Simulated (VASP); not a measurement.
Input of a VASP 6.6.1 run:

File INCAR:

```
SYSTEM = ZnNi
PREC = Accurate
ENCUT = 600
EDIFF = 1E-6
ISMEAR = -1
SIGMA = 0.15
LREAL = .False.
LASPH = .True.
NELM = 120
ALGO = Normal
ISIF = 2
LWAVE = .False.
LCHARG = .False.
GGA = CA
NBANDS = 18
GGA_COMPAT = .False.
```

The input KPOINTS:

```
Automatic mesh
0
Gamma
  16 16 16
  0 0 0
```

POSCAR

```
ZnNi
1.0
    2.7980212469      0.0000000000      0.0000000000
    0.0000000000      2.7980212469      0.0000000000
    0.0000000000      0.0000000000      2.7980212469
Zn Ni
1 1
Direct
    0.5000000000      0.5000000000      0.5000000000
    0.0000000000      0.0000000000      0.0000000000
```

Potentials or basis: VASP PAW LDA potentials, release 64 (Zn, Ni).

Command:

```bash
$ cat potpaw_LDA.64/Zn/POTCAR potpaw_LDA.64/Ni/POTCAR > POTCAR
$ mpirun -np 1 vasp_std > vasp.out
```

Question: Estimate the band gap on the k mesh.

Answer: Zero (bands 11 and 12 overlap by 6.06 eV).

Question: What does it give for the pressure?

Answer: 3.0 GPa.

Spin polarisation is off, so any magnetic state and its effect on volume and gap are missing.

The LDA single point behind this (2 atoms in its input) took 33 s on one MPI rank of Intel Xeon 8481C. The host was shared with other jobs, which can slow a run.
